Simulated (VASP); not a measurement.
# Zr3AlN3 (P3m1) in VASP: single point with PBE

Aim: the single point of Zr3AlN3 with PBE.

Everything below comes from runs of VASP 6.6.1. Logs are shortened: lines on timing, memory, paths and dates and some standing lists are left out, and cuts for length are marked.

**1. The cell of the first run**

It takes space group P3m1 (No. 156, trigonal). The conventional cell has a = 3.190 Å, b = 3.190 Å, c = 10.385 Å, α = 90.00°, β = 90.00°, γ = 120.00°. Zr (site symmetry 3m) has 6 N at 2.24 to 2.33 Å within 3.0 Å. Zr (site symmetry 3m) has 6 N at 2.30 to 2.33 Å within 3.0 Å. Within 2.9 Å of Zr (site symmetry 3m) lie 3 N at 2.23 Å. Al (site symmetry 3m) has 3 N at 2.16 Å within 2.9 Å. N (site symmetry 3m) has 3 Al at 2.16 Å and 3 Zr at 2.33 Å within 2.9 Å. N (site symmetry 3m) has 6 Zr at 2.24 to 2.33 Å and 1 N at 2.80 Å within 3.0 Å. Within 2.9 Å of N (site symmetry 3m) lie 6 Zr at 2.23 to 2.30 Å and 1 N at 2.80 Å.

**2. Single point, PBE**

INCAR

```
SYSTEM = Zr3AlN3
PREC = Accurate
ENCUT = 600
EDIFF = 1E-6
ISMEAR = 0
SIGMA = 0.15
LREAL = .False.
LASPH = .True.
NELM = 120
ALGO = Normal
ISIF = 2
LWAVE = .False.
LCHARG = .False.
GGA = PE
NBANDS = 36
GGA_COMPAT = .False.
```

KPOINTS

```
Automatic mesh
0
Gamma
  4 4 2
  0 0 0
```

POSCAR

```
Zr3AlN3
1.0
    3.1898740928      0.0000000000      0.0000000000
   -1.5949370464      2.7625119992      0.0000000000
    0.0000000000      0.0000000000     10.3852889350
Zr Al N
3 1 3
Direct
    0.3333333333      0.6666666667      0.7553967924
    0.6666666667      0.3333333333      0.4949563345
    0.3333333333      0.6666666667      0.2414244245
    0.0000000000      0.0000000000      0.0013641935
    0.6666666667      0.3333333333      0.8924701586
    0.0000000000      0.0000000000      0.6318178636
    0.0000000000      0.0000000000      0.3625702328
```

Potentials or basis: VASP PAW PBE potentials, release 64 (Zr_sv, Al, N).

Run with:

```sh
$ cat potpaw_PBE.64/Zr_sv/POTCAR potpaw_PBE.64/Al/POTCAR potpaw_PBE.64/N/POTCAR > POTCAR
$ mpirun -np 1 vasp_std > vasp.out
```

OUTCAR:

```text
SYSTEM = Zr3AlN3
   PREC = Accurate
   ENCUT = 600
   EDIFF = 1E-6
   ISMEAR = 0
   LREAL = .False.
   LASPH = .True.
   NELM = 120
   ISIF = 2
   GGA = PE

 ion  position               nearest neighbor table
   1  0.333  0.667  0.755-   6 2.24   6 2.24   6 2.24   5 2.33   5 2.33   5 2.33   4 3.15   4 3.15
                             4 3.15   2 3.27   2 3.27   2 3.27
   2  0.667  0.333  0.495-   7 2.30   7 2.30   7 2.30   6 2.33   6 2.33   6 2.33   3 3.21   3 3.21
                             3 3.21   1 3.27   1 3.27   1 3.27
   3  0.333  0.667  0.241-   7 2.23   7 2.23   7 2.23   4 3.10   4 3.10   4 3.10   2 3.21   2 3.21
                             2 3.21
   4  0.000  0.000  0.001-   5 2.16   5 2.16   5 2.16   3 3.10   3 3.10   3 3.10   1 3.15   1 3.15
                             1 3.15
   5  0.667  0.333  0.892-   4 2.16   4 2.16   4 2.16   1 2.33   1 2.33   1 2.33
   6  0.000  0.000  0.632-   1 2.24   1 2.24   1 2.24   2 2.33   2 2.33   2 2.33
   7  0.000  0.000  0.363-   3 2.23   3 2.23   3 2.23   2 2.30   2 2.30   2 2.30

  LATTYP: Found a hexagonal cell.
 ALAT       =     3.1898740928
 C/A-ratio  =     3.2557049692

  Lattice vectors:

 A1 = (   3.1898740928,   0.0000000000,   0.0000000000)
 A2 = (  -1.5949370464,   2.7625119992,   0.0000000000)
 A3 = (   0.0000000000,   0.0000000000,  10.3852889350)

Analysis of symmetry for initial positions (statically):
=====================================================================
 Subroutine PRICEL returns:
 Original cell was already a primitive cell.

 Routine SETGRP: Setting up the symmetry group for a
 hexagonal supercell.

 Subroutine GETGRP returns: Found  6 space group operations
 (whereof  6 operations were pure point group operations)
 out of a pool of 24 trial point group operations.

The static configuration has the point symmetry C_3v.

Analysis of symmetry for dynamics (positions and initial velocities):
=====================================================================
 Subroutine PRICEL returns:
 Original cell was already a primitive cell.

 Routine SETGRP: Setting up the symmetry group for a
 hexagonal supercell.

 Subroutine GETGRP returns: Found  6 space group operations
 (whereof  6 operations were pure point group operations)
 out of a pool of 24 trial point group operations.

The dynamic configuration has the point symmetry C_3v.

 Subroutine INISYM returns: Found  6 space group operations
 (whereof  6 operations are pure point group operations),
 and found     1 'primitive' translations

----------------------------------------------------------------------------------------

                                     Primitive cell

  volume of cell :      91.5158

  direct lattice vectors                    reciprocal lattice vectors
     3.189874093  0.000000000  0.000000000     0.313491997  0.180994689  0.000000000
    -1.594937046  2.762511999  0.000000000     0.000000000  0.361989378  0.000000000
     0.000000000  0.000000000 10.385288935     0.000000000  0.000000000  0.096290051

  length of vectors
     3.189874093  3.189874093 10.385288935     0.361989378  0.361989378  0.096290051

  position of ions in fractional coordinates (direct lattice)
     0.333333333  0.666666667  0.755396792
     0.666666667  0.333333333  0.494956335
     0.333333333  0.666666667  0.241424425
     0.000000000  0.000000000  0.001364194
     0.666666667  0.333333333  0.892470159
     0.000000000  0.000000000  0.631817864
     0.000000000  0.000000000  0.362570233

  ion indices of the primitive-cell ions
   primitive index   ion index
                 1           1
                 2           2
                 3           3
                 4           4
                 5           5
                 6           6
                 7           7

----------------------------------------------------------------------------------------

 KPOINTS: Automatic mesh

Automatic generation of k-mesh.
 Grid dimensions read from file:
 generate k-points for:    4    4    2

 Generating k-lattice:

  Cartesian coordinates                     Fractional coordinates (reciprocal lattice)
     0.078372999  0.045248672  0.000000000     0.250000000 -0.000000000  0.000000000
     0.000000000  0.090497344  0.000000000     0.000000000  0.250000000  0.000000000
     0.000000000  0.000000000  0.048145025     0.000000000  0.000000000  0.500000000

  Length of vectors
     0.090497344  0.090497344  0.048145025

  Shift w.r.t. Gamma in fractional coordinates (k-lattice)
     0.000000000  0.000000000  0.000000000

 Subroutine IBZKPT returns following result:
 ===========================================

 Found      8 irreducible k-points:

 Following reciprocal coordinates:
            Coordinates               Weight
  0.000000  0.000000  0.000000      1.000000
  0.250000  0.000000  0.000000      6.000000
  0.500000  0.000000  0.000000      3.000000
  0.250000  0.250000  0.000000      6.000000
  0.000000  0.000000  0.500000      1.000000
  0.250000  0.000000  0.500000      6.000000
  0.500000  0.000000  0.500000      3.000000
  0.250000  0.250000  0.500000      6.000000
   k-points           NKPTS =      8   k-points in BZ     NKDIM =      8   number of bands    NBANDS=     36
   number of dos      NEDOS =    301   number of ions     NIONS =      7
   total plane-waves  NPLWV =  65856
   dimension x,y,z NGX =    28 NGY =   28 NGZ =   84
   dimension x,y,z NGXF=    56 NGYF=   56 NGZF=  168
   ions per type =               3   1   3
   NGX,Y,Z   is equivalent  to a cutoff of  14.59, 14.59, 13.45 a.u.
   NGXF,Y,Z  is equivalent  to a cutoff of  29.19, 29.19, 26.89 a.u.
 SYSTEM =  Zr3AlN3
   PREC   = accura    normal or accurate (medium, high low for compatibility)
   ISTART =      0    job   : 0-new  1-cont  2-samecut
   ICHARG =      2    charge: 1-file 2-atom 10-const
   ISPIN  =      1    spin polarized calculation?
   LNONCOLLINEAR =      F non collinear calculations
   LSORBIT =      F    spin-orbit coupling
   LASPH  =      T    aspherical Exc in radial PAW
   ENCUT  =  600.0 eV  44.10 Ry    6.64 a.u.   6.37  6.37 20.74*2*pi/ulx,y,z
   NELM   =    120;   NELMIN=  2; NELMDL= -5     # of ELM steps
   EDIFF  = 0.1E-05   stopping-criterion for ELM
   LREAL  =      F    real-space projection
   EDIFFG = 0.1E-04   stopping-criterion for IOM
   NSW    =      0    number of steps for IOM
   IBRION =     -1    ionic relax: 0-MD 1-quasi-New 2-CG
   NFREE  =      0    steps in history (QN), initial steepest desc. (CG)
   ISIF   =      2    stress and relaxation
   ISYM   =      2    0-nonsym 1-usesym 2-fastsym
   POTIM  = 0.5000    time-step for ionic-motion
   TEBEG  =    0.0;   TEEND  =   0.0 temperature during run
   PSTRESS=    0.0 pullay stress
   NELECT =      54.0000    total number of electrons
   NUPDOWN=      -1.0000    fix difference up-down
   EMIN   =  10.00;   EMAX   =-10.00  energy-range for DOS
   EFERMI =   0.00;   METHOD = LEGACY
   ISMEAR =     0;   SIGMA  =   0.15  broadening in eV -4-tet -1-fermi 0-gaus
   EFERMI_NEDOS =   21; number of points for ismear=-14 and -15
   IALGO  =     38    algorithm
   IMIX   =      4    mixing-type and parameters
     AMIX     =   0.40;   BMIX     =  1.00
     AMIX_MAG =   1.60;   BMIX_MAG =  1.00
  volume/ion in A,a.u.               =      13.07        88.23
  Fermi-wavevector in a.u.,A,eV,Ry     =   1.373116  2.594814 25.653082  1.885448
  Thomas-Fermi vector in A             =   2.498662
   LORBIT       =      0    0 simple, 1 ext, 2 COOP (PROOUT), +10 PAW based schemes
   GGA     = PE    functional components
   LHFCALC =     F    Hartree Fock is set to
   AEXX    =    0.0000 exact exchange contribution
   IVDW    =     0    specifies the selected vdW correction
   LEPSILON=     F    determine dielectric tensor
   LRPA    =     F    only Hartree local field effects (RPA)
 non-spin polarized calculation
 Gauss-broadening in eV      SIGMA  =   0.15
  energy-cutoff  :      600.00
  volume of cell :       91.52
 maximum number of plane-waves:      3078
 NGX is ok and might be reduce to    28

 number of electron      54.0000002 magnetization

 Free energy of the ion-electron system (eV)
  ---------------------------------------------------
  ext. energy  EPLUGINS =         0.00000000
  ---------------------------------------------------
  free energy    TOTEN  =       -63.58053421 eV

  energy without entropy =      -63.54861505  energy(sigma->0) =      -63.56457463

 E-fermi :  10.6139     XC(G=0): -11.9031

 val. band max:       10.6102214279   @ k =   0.2500   0.0000   0.5000
 cond. band min:      10.8727268326   @ k =   0.2500   0.2500   0.0000
 fundamental gap:      0.2625054047
 Fermi energy:        10.6138779498

 k-point     1 :       0.0000    0.0000    0.0000
  band No.  band energies     occupation
      1     -39.0181      2.00000
      2     -38.6135      2.00000
      3     -38.2526      2.00000
      4     -17.4795      2.00000
      5     -16.9633      2.00000
      6     -16.7048      2.00000
[... 28 lines left out ...]
     35      13.1752      0.00000
     36      13.2843      0.00000

 k-point     2 :       0.2500    0.0000    0.0000
  band No.  band energies     occupation
      1     -38.9613      2.00000
      2     -38.5577      2.00000
      3     -38.2010      2.00000
      4     -17.3335      2.00000
      5     -17.1990      2.00000
      6     -16.9251      2.00000
[... 28 lines left out ...]
     35      14.0606      0.00000
     36      14.1189      0.00000

 k-point     3 :       0.5000    0.0000    0.0000
  band No.  band energies     occupation
      1     -38.9036      2.00000
      2     -38.5011      2.00000
      3     -38.1487      2.00000
      4     -17.6979      2.00000
      5     -17.3165      2.00000
      6     -16.9991      2.00000
[... 28 lines left out ...]
     35      14.6526      0.00000
     36      14.9127      0.00000

 k-point     4 :       0.2500    0.2500    0.0000
  band No.  band energies     occupation
      1     -38.9037      2.00000
      2     -38.5012      2.00000
      3     -38.1487      2.00000
      4     -17.5144      2.00000
      5     -17.2079      2.00000
      6     -17.1092      2.00000
[... 28 lines left out ...]
     35      14.9909      0.00000
     36      15.0596      0.00000

 k-point     5 :       0.0000    0.0000    0.5000
  band No.  band energies     occupation
      1     -39.0181      2.00000
      2     -38.6135      2.00000
      3     -38.2526      2.00000
      4     -17.4810      2.00000
      5     -16.9597      2.00000
      6     -16.7048      2.00000
[... 28 lines left out ...]
     35      12.9613      0.00000
     36      13.3528      0.00000

 k-point     6 :       0.2500    0.0000    0.5000
  band No.  band energies     occupation
      1     -38.9613      2.00000
      2     -38.5577      2.00000
      3     -38.2010      2.00000
      4     -17.3339      2.00000
      5     -17.1989      2.00000
      6     -16.9244      2.00000
[... 28 lines left out ...]
     35      14.0573      0.00000
     36      14.3126      0.00000

 k-point     7 :       0.5000    0.0000    0.5000
  band No.  band energies     occupation
      1     -38.9036      2.00000
      2     -38.5011      2.00000
      3     -38.1487      2.00000
      4     -17.6978      2.00000
      5     -17.3163      2.00000
      6     -16.9997      2.00000
[... 28 lines left out ...]
     35      14.5613      0.00000
     36      15.2189      0.00000

 k-point     8 :       0.2500    0.2500    0.5000
  band No.  band energies     occupation
      1     -38.9037      2.00000
      2     -38.5012      2.00000
      3     -38.1487      2.00000
      4     -17.5144      2.00000
      5     -17.2076      2.00000
      6     -17.1091      2.00000
[... 28 lines left out ...]
     35      14.8034      0.00000
     36      15.2932      0.00000

------------------------ aborting loop because EDIFF is reached ----------------------------------------

  FORCE on cell =-STRESS in cart. coord.  units (eV):
  Direction    XX          YY          ZZ          XY          YZ          ZX
  --------------------------------------------------------------------------------------
  -------------------------------------------------------------------------------------
  Total       -0.1183191     -0.1183191      0.0480991      0.0000000      0.0000000     -0.0000000
  in kB       -2.0714239     -2.0714239      0.8420754      0.0000000      0.0000000     -0.0000000
  external PRESSURE =      -1.1002575 kB  Pullay stress =       0.0000000 kB

 VOLUME and BASIS-vectors are now :
 -----------------------------------------------------------------------------
  energy-cutoff  :      600.00
  volume of cell :       91.52
      direct lattice vectors                 reciprocal lattice vectors
     3.189874093  0.000000000  0.000000000     0.313491997  0.180994689  0.000000000
    -1.594937046  2.762511999  0.000000000     0.000000000  0.361989378  0.000000000
     0.000000000  0.000000000 10.385288935     0.000000000  0.000000000  0.096290051

 POSITION                                       TOTAL-FORCE (eV/Angst)
 -----------------------------------------------------------------------------------
     -0.00000      1.84167      7.84501         0.000000     -0.000000      0.019654
      1.59494      0.92084      5.14026         0.000000      0.000000      0.005469
     -0.00000      1.84167      2.50726        -0.000000     -0.000000     -0.035505
      0.00000      0.00000      0.01417         0.000000     -0.000000      0.010370
      1.59494      0.92084      9.26856        -0.000000     -0.000000     -0.025442
      0.00000      0.00000      6.56161        -0.000000     -0.000000      0.013712
      0.00000      0.00000      3.76540         0.000000     -0.000000      0.011742
 -----------------------------------------------------------------------------------
    total drift:                                0.000000     -0.000000      0.000040

  FREE ENERGIE OF THE ION-ELECTRON SYSTEM (eV)
  ---------------------------------------------------
  free  energy   TOTEN  =       -63.5805342098 eV

  energy  without entropy=      -63.5486150479  energy(sigma->0) =      -63.56457463
```

Run time: 48 s. Hardware: 1 thread of Intel Xeon 8481C, shared host; peak memory 0.25 GiB.

Results:

```yaml
Free_energy: -63.5805 eV
Pressure: -0.1 GPa
Largest_force: 0.036 eV/Å
Band_gap_on_the_k_mesh: zero (bands 27 and 28 overlap by 0.75 eV)
```

Forces on the atoms (eV/Å):
```
Zr   0.000  0.000  0.020
Zr   0.000  0.000  0.005
Zr   0.000  0.000 -0.036
Al   0.000  0.000  0.010
N    0.000  0.000 -0.025
N    0.000  0.000  0.014
N    0.000  0.000  0.012
```

Caveat: the k points lie up to 0.57 Å⁻¹ apart, too coarse for converged energies and pressures of a metal.

The gap in the log of VASP goes by the Fermi energy; the results here count the filled bands.